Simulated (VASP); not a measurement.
# InGa3P4 (P-43m) in VASP: notebook, part 2 of 2

VASP 6.6.1.

### 3 Single point, r2SCAN

This run uses another cell than the first one, of 21.56 Å³/atom.

File POSCAR:

```
InGa3P4
1.0
    5.5664661521      0.0000000000      0.0000000000
    0.0000000000      5.5664661521      0.0000000000
    0.0000000000      0.0000000000      5.5664661521
Ga P In
3 4 1
Direct
    0.5000000000      0.0000000000      0.0000000000
    0.0000000000      0.5000000000      0.0000000000
    0.0000000000      0.0000000000      0.5000000000
    0.7602244760      0.2397755240      0.2397755240
    0.2397755240      0.7602244760      0.2397755240
    0.2397755240      0.2397755240      0.7602244760
    0.7602244760      0.7602244760      0.7602244760
    0.5000000000      0.5000000000      0.5000000000
```

File INCAR.step1:

```
  PREC = Accurate
  ENCUT = 520
  ISMEAR = -1
  SIGMA = 0.02
  LREAL = False
  LASPH = True
  NELM = 100
  NBANDS = 46
  GGA = PE
  ALGO = Normal
  EDIFF = 1E-4
  LWAVE = True
  LCHARG = False
```

File INCAR.step2:

```
  PREC = Accurate
  ENCUT = 520
  EDIFF = 1E-6
  ISMEAR = -1
  SIGMA = 0.02
  LREAL = False
  LASPH = True
  NELM = 100
  ALGO = Normal
  ISIF = 2
  LWAVE = False
  LCHARG = True
  METAGGA = R2SCAN
  LMIXTAU = True
  LELF = True
  LVHAR = True
  NBANDS = 46
  ISTART = 1
```

File KPOINTS:

```
Automatic mesh
0
Gamma
  4 4 4
```

Potentials or basis: VASP PAW PBE potentials, release 64 (Ga_d, P, In_d).

Command:

```console
$ cat potpaw_PBE.64/Ga_d/POTCAR potpaw_PBE.64/P/POTCAR potpaw_PBE.64/In_d/POTCAR > POTCAR
$ cp INCAR.step1 INCAR
$ mpirun -np 1 vasp_std > vasp.out
$ cp INCAR.step2 INCAR
$ mpirun -np 1 vasp_std > vasp.out
```

OUTCAR:

```text
PREC = Accurate
   ENCUT = 520
   EDIFF = 1E-6
   ISMEAR = -1
   LREAL = False
   LASPH = True
   NELM = 100
   ISIF = 2
   METAGGA = R2SCAN
   ISTART = 1

 ion  position               nearest neighbor table
   1  0.500  0.000  0.000-   4 2.38   5 2.38   6 2.38   7 2.38
   2  0.000  0.500  0.000-   4 2.38   5 2.38   6 2.38   7 2.38
   3  0.000  0.000  0.500-   4 2.38   5 2.38   6 2.38   7 2.38
   4  0.760  0.240  0.240-   1 2.38   2 2.38   3 2.38   8 2.51
   5  0.240  0.760  0.240-   1 2.38   2 2.38   3 2.38   8 2.51
   6  0.240  0.240  0.760-   1 2.38   2 2.38   3 2.38   8 2.51
   7  0.760  0.760  0.760-   1 2.38   2 2.38   3 2.38   8 2.51
   8  0.500  0.500  0.500-   4 2.51   5 2.51   6 2.51   7 2.51

  LATTYP: Found a simple cubic cell.
 ALAT       =     5.5664661521

  Lattice vectors:

 A1 = (   5.5664661521,   0.0000000000,   0.0000000000)
 A2 = (   0.0000000000,   5.5664661521,   0.0000000000)
 A3 = (   0.0000000000,   0.0000000000,   5.5664661521)

Analysis of symmetry for initial positions (statically):
=====================================================================
 Subroutine PRICEL returns:
 Original cell was already a primitive cell.

 Routine SETGRP: Setting up the symmetry group for a
 simple cubic supercell.

 Subroutine GETGRP returns: Found 24 space group operations
 (whereof 24 operations were pure point group operations)
 out of a pool of 48 trial point group operations.

The static configuration has the point symmetry T_d .

Analysis of symmetry for dynamics (positions and initial velocities):
=====================================================================
 Subroutine PRICEL returns:
 Original cell was already a primitive cell.

 Routine SETGRP: Setting up the symmetry group for a
 simple cubic supercell.

 Subroutine GETGRP returns: Found 24 space group operations
 (whereof 24 operations were pure point group operations)
 out of a pool of 48 trial point group operations.

The dynamic configuration has the point symmetry T_d .
[... 120 lines left out ...]
   LORBIT       =      0    0 simple, 1 ext, 2 COOP (PROOUT), +10 PAW based schemes
   METAGGA = R2SCAN    functional components
   LHFCALC =     F    Hartree Fock is set to
   AEXX    =    0.0000 exact exchange contribution
   IVDW    =     0    specifies the selected vdW correction
   LEPSILON=     F    determine dielectric tensor
   LRPA    =     F    only Hartree local field effects (RPA)
 non-spin polarized calculation
  energy-cutoff  :      520.00
  volume of cell :      172.48
 maximum number of plane-waves:      4697
 NGX is ok and might be reduce to    42
   NGX = 21   NGY = 21   NGZ = 21

 number of electron      71.9999989 magnetization

 Free energy of the ion-electron system (eV)
  ---------------------------------------------------
  ext. energy  EPLUGINS =         0.00000000
  ---------------------------------------------------
  free energy    TOTEN  =       -96.48746262 eV

  energy without entropy =      -96.48746262  energy(sigma->0) =      -96.48746262

 E-fermi :   5.0289     XC(G=0): -10.3436

 val. band max:        4.5914250548   @ k =   0.0000   0.0000   0.0000
 cond. band min:       6.1855596459   @ k =   0.0000   0.0000   0.0000
 fundamental gap:      1.5941345911
 Fermi energy:         5.0288972227

 k-point     1 :       0.0000    0.0000    0.0000
  band No.  band energies     occupation
      1     -10.5282      2.00000
      2     -10.5282      2.00000
      3     -10.5282      2.00000
      4     -10.4173      2.00000
      5     -10.4173      2.00000
      6     -10.4173      2.00000
[... 479 lines left out ...]
     45       9.7919      0.00000
     46       9.8258      0.00000

------------------------ aborting loop because EDIFF is reached ----------------------------------------

  FORCE on cell =-STRESS in cart. coord.  units (eV):
  Direction    XX          YY          ZZ          XY          YZ          ZX
  --------------------------------------------------------------------------------------
  -------------------------------------------------------------------------------------
  Total       -0.1193507     -0.1193507     -0.1193507      0.0000000     -0.0000000     -0.0000000
  in kB       -1.1086563     -1.1086563     -1.1086563      0.0000000     -0.0000000     -0.0000000
  external PRESSURE =      -1.1086563 kB  Pullay stress =       0.0000000 kB

 VOLUME and BASIS-vectors are now :
 -----------------------------------------------------------------------------
  energy-cutoff  :      520.00
  volume of cell :      172.48
      direct lattice vectors                 reciprocal lattice vectors
     5.566466152  0.000000000  0.000000000     0.179647190  0.000000000  0.000000000
     0.000000000  5.566466152  0.000000000     0.000000000  0.179647190  0.000000000
     0.000000000  0.000000000  5.566466152     0.000000000  0.000000000  0.179647190

 POSITION                                       TOTAL-FORCE (eV/Angst)
 -----------------------------------------------------------------------------------
      2.78323      0.00000      0.00000        -0.000000     -0.000000      0.000000
      0.00000      2.78323      0.00000        -0.000000      0.000000      0.000000
      0.00000      0.00000      2.78323        -0.000000     -0.000000      0.000000
      4.23176      1.33470      1.33470        -0.005735      0.005735      0.005735
      1.33470      4.23176      1.33470         0.005735     -0.005735      0.005735
      1.33470      1.33470      4.23176         0.005735      0.005735     -0.005735
      4.23176      4.23176      4.23176        -0.005735     -0.005735     -0.005735
      2.78323      2.78323      2.78323        -0.000000      0.000000      0.000000
 -----------------------------------------------------------------------------------
    total drift:                                0.000000      0.000000     -0.000000

  FREE ENERGIE OF THE ION-ELECTRON SYSTEM (eV)
  ---------------------------------------------------
  free  energy   TOTEN  =       -96.4874626156 eV

  energy  without entropy=      -96.4874626156  energy(sigma->0) =      -96.48746262
```

It took 5.6 min on 1 thread of Intel Xeon 6975P-C (Granite Rapids), shared host; peak memory 0.31 GiB.

Results:

```yaml
Free_energy: -96.4875 eV
Pressure: -0.1 GPa
Largest_force: 0.010 eV/Å
Band_gap_on_the_k_mesh: 1.59 eV
```

Forces in eV/Å, atoms in the order of the input:
```
Ga   0.000  0.000  0.000
Ga   0.000  0.000  0.000
Ga   0.000  0.000  0.000
P   -0.006  0.006  0.006
P    0.006 -0.006  0.006
P    0.006  0.006 -0.006
P   -0.006 -0.006 -0.006
In   0.000  0.000  0.000
```

Caveat: the PAW data sets were made with another functional, which shifts forces and pressure a little; spin-orbit coupling is left out, which moves the levels of the heavy elements.

### 4 Single point, PBE

This run uses another cell than the first one, of 21.56 Å³/atom.

File INCAR:

```
ALGO = Normal
EDIFF = 1E-6
ENCUT = 520
GGA = PE
ISIF = 2
ISMEAR = -1
LASPH = T
LCHARG = F
LREAL = F
LWAVE = F
NBANDS = 46
NELM = 80
PREC = Accurate
SIGMA = 0.02
```

File KPOINTS:

```
k-points
0
Gamma
  6 6 6
```

POSCAR is that of step 3.

Command:

```console
$ cat potpaw_PBE.64/Ga_d/POTCAR potpaw_PBE.64/P/POTCAR potpaw_PBE.64/In_d/POTCAR > POTCAR
$ mpirun -np 1 vasp_std > vasp.out
```

Run time: 3.2 min. Hardware: 1 thread of Intel Xeon 6975P-C (Granite Rapids), shared host; peak memory 0.34 GiB.

Results (log left out):

```yaml
Free_energy: -35.5855 eV
Pressure: 2.2 GPa
Largest_force: 0.006 eV/Å
Band_gap_on_the_k_mesh: 1.20 eV
```

Forces on the atoms (eV/Å):
```
Ga   0.000  0.000  0.000
Ga   0.000  0.000  0.000
Ga   0.000  0.000  0.000
P   -0.004  0.004  0.004
P    0.004 -0.004  0.004
P    0.004  0.004 -0.004
P   -0.004 -0.004 -0.004
In   0.000  0.000  0.000
```

Levels at points of the mesh, in eV from the valence-band top:
```tsv
k point	band 32	band 33	band 34	band 35	band 36	band 37	band 38	band 39	band 40	band 41
(0.00, 0.00, 0.00)	-2.51	-2.51	0.00	0.00	0.00	1.20	1.71	1.71	1.71	1.95
(0.50, 0.00, 0.00)	-3.25	-1.77	-1.77	-1.37	-1.37	2.22	2.24	3.42	3.68	4.55
(0.50, 0.50, 0.00)	-3.15	-1.49	-1.14	-0.96	-0.96	2.80	2.80	3.37	3.41	5.10
(0.50, 0.50, 0.50)	-1.17	-1.17	-0.78	-0.78	-0.78	1.43	1.43	1.43	1.99	4.49
```

Caveat: spin-orbit coupling is left out, which moves the levels of the heavy elements. A k mesh can miss the band edges.

### 5 Relaxation of cell and atoms, PBE

This run uses another cell than the first one, of 18.86 Å³/atom.

File INCAR:

```
SYSTEM = InGa3P4
PREC = Accurate ; ENCUT = 600
EDIFF = 1E-6 ; ISMEAR = -1
SIGMA = 0.02 ; LREAL = .FALSE.
LASPH = .TRUE. ; NELM = 60
ALGO = Normal ; ISIF = 3
LWAVE = .FALSE. ; LCHARG = .FALSE.
GGA = PE ; IBRION = 2
NSW = 80 ; EDIFFG = -0.005
```

File KPOINTS:

```
Automatic mesh
0
G
  4 4 4
  0 0 0
```

File POSCAR:

```
InGa3P4
1.0
    5.3234581571      0.0000000000      0.0000000000
    0.0000000000      5.3234581571      0.0000000000
    0.0000000000      0.0000000000      5.3234581571
Ga P In
3 4 1
Direct
    0.5000000000      0.0000000000      0.0000000000
    0.0000000000      0.5000000000      0.0000000000
    0.0000000000      0.0000000000      0.5000000000
    0.7500000000      0.2500000000      0.2500000000
    0.2500000000      0.7500000000      0.2500000000
    0.2500000000      0.2500000000      0.7500000000
    0.7500000000      0.7500000000      0.7500000000
    0.5000000000      0.5000000000      0.5000000000
```

Command:

```console
$ cat potpaw_PBE.64/Ga_d/POTCAR potpaw_PBE.64/P/POTCAR potpaw_PBE.64/In_d/POTCAR > POTCAR
$ mpirun -np 1 vasp_std > vasp.out
```

It took 11 min on 1 thread of Intel Xeon 6975P-C (Granite Rapids), shared host; peak memory 0.37 GiB.

Results (log left out):

* Free energy: -35.6036 eV
* Relaxed volume: 22.19 Å³/atom
* Relaxed cell: a = 5.620 Å, b = 5.620 Å, c = 5.620 Å, α = 90.00°, β = 90.00°, γ = 90.00°
* Space group after relaxing (to 0.1 Å): P-43m (No. 215)
* Energy gained by relaxing: 204.6 meV/atom
* Ionic steps: 9
* Pressure after relaxing: 0.0 GPa
* Band gap on the k mesh: 1.04 eV

Step by step:
```tsv
step	energy change (eV)	largest force (eV/Å)	pressure (GPa)	volume (Å³)
1	0.0000	2.2471	17.78	150.86
2	-1.0595	0.2799	-6.72	201.31
3	-1.6158	0.3388	-0.65	179.41
4	-1.6159	0.3627	-0.42	178.81
5	-1.6339	0.1439	0.00	177.54
6	-1.6362	0.0169	0.28	176.80
7	-1.6363	0.0308	0.26	176.88
8	-1.6368	0.0110	-0.08	177.71
9	-1.6369	0.0003	-0.01	177.49
```

Final structure:
```
Ga P In
1.0
     5.61982    0.00000    0.00000
     0.00000    5.61982    0.00000
     0.00000    0.00000    5.61982
Ga P In
3 4 1
Direct
  0.50000 0.00000 0.00000
  0.00000 0.50000 0.00000
  0.00000 0.00000 0.50000
  0.75997 0.24003 0.24003
  0.24003 0.75997 0.24003
  0.24003 0.24003 0.75997
  0.75997 0.75997 0.75997
  0.50000 0.50000 0.50000
```

Levels at points of the mesh, in eV from the valence-band top:
| k point | band 34 | band 35 | band 36 | band 37 | band 38 | band 39 |
| --- | --- | --- | --- | --- | --- | --- |
| (0.00, 0.00, 0.00) | 0.00 | 0.00 | 0.00 | 1.04 | 1.76 | 1.76 |
| (0.50, 0.00, 0.00) | -1.70 | -1.32 | -1.32 | 2.23 | 2.27 | 3.36 |
| (0.50, 0.50, 0.00) | -1.10 | -0.93 | -0.93 | 2.75 | 2.75 | 3.30 |
| (0.50, 0.50, 0.50) | -0.76 | -0.76 | -0.76 | 1.35 | 1.35 | 1.35 |

Caveat: the volume moved by over 15 % at a fixed basis, so the end points are rough; spin-orbit coupling is left out, which moves the levels of the heavy elements.

### 6 Single point, r2SCAN

This run uses another cell than the first one, of 21.56 Å³/atom.

File POSCAR:

```
InGa3P4
1.0
    5.5664661521      0.0000000000      0.0000000000
    0.0000000000      5.5664661521      0.0000000000
    0.0000000000      0.0000000000      5.5664661521
Ga P In
3 4 1
Direct
    0.5000000000      0.0000000000      0.0000000000
    0.0000000000      0.5000000000      0.0000000000
    0.0000000000      0.0000000000      0.5000000000
    0.7602244760      0.2397755240      0.2397755240
    0.2397755240      0.7602244760      0.2397755240
    0.2397755240      0.2397755240      0.7602244760
    0.7602244760      0.7602244760      0.7602244760
    0.5000000000      0.5000000000      0.5000000000
```

File INCAR.step1:

```
SYSTEM = InGa3P4
ALGO = Normal ; EDIFF = 1E-4
ENCUT = 520 ; GGA = PE
ISMEAR = 0 ; LASPH = .TRUE.
LCHARG = .FALSE. ; LREAL = .FALSE.
LWAVE = .TRUE. ; NBANDS = 46
NELM = 100 ; PREC = Accurate
SIGMA = 0.01
```

File INCAR.step2:

```
SYSTEM = InGa3P4
ALGO = Normal ; EDIFF = 1E-7
ENCUT = 520 ; ISIF = 2
ISMEAR = 0 ; ISTART = 1
LASPH = .TRUE. ; LCHARG = .FALSE.
LMIXTAU = .TRUE. ; LREAL = .FALSE.
LWAVE = .FALSE. ; METAGGA = R2SCAN
NBANDS = 46 ; NELM = 100
PREC = Accurate ; SIGMA = 0.01
```

File KPOINTS:

```
k-points
0
G
  6 6 6
  0 0 0
```

Potentials or basis: VASP PAW PBE potentials, release 64 (Ga_d, P, In_d).

Command:

```console
$ cat potpaw_PBE.64/Ga_d/POTCAR potpaw_PBE.64/P/POTCAR potpaw_PBE.64/In_d/POTCAR > POTCAR
$ cp INCAR.step1 INCAR
$ mpirun -np 1 vasp_std > vasp.out
$ cp INCAR.step2 INCAR
$ mpirun -np 1 vasp_std > vasp.out
```

Run time: 10 min. Hardware: 1 thread of Intel Xeon 6975P-C (Granite Rapids), shared host; peak memory 0.37 GiB.

Results (log left out):

- Free energy: -96.4961 eV
- Pressure: -0.1 GPa
- Largest force: 0.010 eV/Å
- Band gap on the k mesh: 1.59 eV

Forces in eV/Å, atoms in the order of the input:
```
Ga   0.000  0.000  0.000
Ga   0.000  0.000  0.000
Ga   0.000  0.000  0.000
P   -0.006  0.006  0.006
P    0.006 -0.006  0.006
P    0.006  0.006 -0.006
P   -0.006 -0.006 -0.006
In   0.000  0.000  0.000
```

Levels at points of the mesh, in eV from the valence-band top:
| k point | band 34 | band 35 | band 36 | band 37 | band 38 | band 39 |
| --- | --- | --- | --- | --- | --- | --- |
| (0.00, 0.00, 0.00) | 0.00 | 0.00 | 0.00 | 1.59 | 1.96 | 1.96 |
| (0.50, 0.00, 0.00) | -1.85 | -1.43 | -1.43 | 2.50 | 2.50 | 3.79 |
| (0.50, 0.50, 0.00) | -1.20 | -1.00 | -1.00 | 3.13 | 3.13 | 3.73 |
| (0.50, 0.50, 0.50) | -0.81 | -0.81 | -0.81 | 1.77 | 1.77 | 1.77 |

Caveat: the PAW data sets were made with another functional, which shifts forces and pressure a little; spin-orbit coupling is left out, which moves the levels of the heavy elements.

### 7 Overview

| task | level | cell | k mesh | cutoff (eV) | smearing | gap on the mesh (eV) | pressure (GPa) | largest force (eV/Å) |
| --- | --- | --- | --- | --- | --- | --- | --- | --- |
| single point | PBE | a = 5.620 Å, 8 atoms, atomic positions A | 4 × 4 × 4 | 520 | fermi-dirac 0.02 eV | 1.04 | 0.0 | - |
| single point | r2SCAN | a = 5.566 Å, 8 atoms, atomic positions B | 4 × 4 × 4 | 520 | fermi-dirac 0.02 eV | 1.59 | -0.1 | 0.01 |
| single point | PBE | a = 5.566 Å, 8 atoms, atomic positions B | 6 × 6 × 6 | 520 | fermi-dirac 0.02 eV | 1.20 | 2.2 | 0.01 |
| relaxation of cell and atoms | PBE | relaxed from a = 5.323 Å, 8 atoms, atomic positions C | 4 × 4 × 4 | 600 | fermi-dirac 0.02 eV | 1.04 | 0.0 | - |
| single point | r2SCAN | a = 5.566 Å, 8 atoms, atomic positions B | 6 × 6 × 6 | 520 | gaussian 0.01 eV | 1.59 | -0.1 | 0.01 |

Alike in all rows: potentials or basis VASP PAW PBE potentials, release 64 (Ga_d, P, In_d); no spin polarisation.

Caveats: spin-orbit coupling is left out, which moves the levels of the heavy elements; the PAW data sets were made with another functional, which shifts forces and pressure a little (at least some runs); the volume moved by over 15 % at a fixed basis, so the end points are rough (at least some runs).

Total energies depend on the potentials used, so only differences within one code and one set of settings carry meaning.
